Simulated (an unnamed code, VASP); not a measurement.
**One calculation of AlNi3, two programs**

Contents of POSCAR:

```
AlNi3
1.0
    0.0000000000      2.8018887551      2.8018887551
    2.8018887551      0.0000000000      2.8018887551
    2.8018887551      2.8018887551      0.0000000000
Al Ni
1 3
Direct
    0.5178451053      0.4821548947      0.4821548947
    0.2500000000      0.2500000000      0.2500000000
    0.0000000000      0.0000000000      0.0000000000
    0.7500000000      0.7500000000      0.7500000000
```

Contents of INCAR.step1:

```
ALGO = Normal
EDIFF = 1E-4
ENCUT = 520
GGA = PE
ISMEAR = 0
LASPH = True
LCHARG = False
LREAL = False
LWAVE = True
NBANDS = 24
NELM = 60
PREC = Accurate
SIGMA = 0.15
```

File INCAR.step2:

```
ALGO = Normal
EDIFF = 1E-6
ENCUT = 520
ISIF = 2
ISMEAR = 0
ISTART = 1
LASPH = True
LCHARG = False
LMIXTAU = True
LREAL = False
LWAVE = False
METAGGA = R2SCAN
NBANDS = 24
NELM = 60
PREC = Accurate
SIGMA = 0.15
```

File KPOINTS:

```
k-points
0
Gamma
  14 14 14
```

Input for the unnamed code:

```yaml
crystal:
  lattice:
    - [0.0, 2.8018887551, 2.8018887551]
    - [2.8018887551, 0.0, 2.8018887551]
    - [2.8018887551, 2.8018887551, 0.0]
  atoms:
    - { symbol: Al, position: [0.5178451053, 0.4821548947, 0.4821548947] }
    - { symbol: Ni, position: [0.25, 0.25, 0.25] }
    - { symbol: Ni, position: [0.0, 0.0, 0.0] }
    - { symbol: Ni, position: [0.75, 0.75, 0.75] }
basis:
  ecutwfc: 500
kpoints:
  mp_grid: { grid: [14, 14, 14] }
hamiltonian:
  xc: r2scan
scf:
  occupations: { method: gaussian, width: 0.15 }
output:
  forces: true
  stress: true
  eigenvalues: true
  write_density: true
  write_potential: true
  elf: true
  volumetric_format: npy
```

Change from the starting cell: all Al atoms moved -0.100 Å, as atom 1 along Cartesian [1 0 0].

Alike in both runs: task single point; functional r2SCAN; k mesh 14 × 14 × 14; occupations gaussian, width 0.15 eV; no spin polarisation.

|  | VASP | unnamed code |
| --- | --- | --- |
| version | VASP 6.6.1 | unnamed code |
| potentials or method | VASP PAW PBE potentials, release 64 (Al, Ni) | scalar-relativistic, plane waves, PAW |
| plane-wave cutoff (eV) | 520 | 500 |
| valence electrons in the cell | 33 | 57 |

The unnamed code gave:

| Item | Value |
| --- | --- |
| gap on the k mesh at the Fermi level (eV) | none |
| pressure (GPa) | 0.5 |
| traceless stress, the component that is largest in VASP (GPa) | -0.22 |
| rms of the force components (eV/Å) | 0.317 |

**Question.** Which values does VASP return?

**Answer.** gap on the k mesh at the Fermi level (eV): none; pressure (GPa): 0.7; traceless stress, the component that is largest in VASP (GPa): -0.23; rms of the force components (eV/Å): 0.318.

VASP's potentials were made for PBE, not for r2SCAN. Atom by atom the forces differ by 0.001 eV/Å (rms over components). A gap of «none» marks a metal or a gap that the smearing closes. With one functional, cell and mesh, what is left measures potentials, basis and numerics. VASP's potentials hold 33 valence electrons a cell and the unnamed code's 57, so a difference there can come from the potentials and not from the codes.

How long it took:

- unnamed code: 91 s of wall time on 1 thread of an Arm Neoverse V2, started by `dft run input.yaml --threads 1 --pin off --max-ram 2560MiB --backend cpu --events-out ev --progress --plain --runs-dir out`.

Each time is that of a single run on a shared host, so it is rough. A time includes anything else that the run computed. The unnamed code was a development build.
